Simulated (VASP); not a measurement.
# CaSe: single point with PBEsol

The system is CaSe.

```
Ca Se
1.0
     0.00000    3.30000    3.30000
     3.30000    0.00000    3.30000
     3.30000    3.30000    0.00000
Ca Se
1 1
Cartesian
  0.0000 0.0000 0.0000
  1.6500 1.6500 1.6500
```

| Quantity | Value |
| --- | --- |
| Program | VASP 6.6.1 |
| Task | single point |
| Functional | PBEsol |
| Potentials or basis | VASP PAW PBE potentials, release 64 (Ca_sv, Se) |
| Cutoff | 500 eV |
| k mesh | 3 × 3 × 3 |
| Occupations | gaussian, width 0.01 eV |
| Spin | no spin polarisation |
| Dipole correction | no |
| Further INCAR settings | ALGO = Normal; EDIFF = 1e-06; NBANDS = 15 |

```
Pressure               : -1.3 GPa
Band gap on the k mesh : 3.01 eV (least direct gap 3.09 eV)
```

Levels at points of the mesh, in eV from the valence-band top:
```tsv
k point	band 4	band 5	band 6	band 7	band 8	band 9	band 10	band 11	band 12	band 13
(0.00, 0.00, 0.00)	-20.02	-10.31	-0.08	-0.08	-0.08	3.01	5.32	5.32	7.31	7.31
```

Run time: 8 s on 1 thread of Intel(R) Xeon(R) Platinum 8259CL CPU @ 2.50GHz (Skylake/Cascade Lake), on a shared host, peak memory 0.19 GiB.

Caveat: the k points lie up to 0.55 Å⁻¹ apart; the PAW data sets were made with another functional, which shifts forces and pressure a little; an odd mesh through Γ misses points on the zone boundary, where band edges can lie.
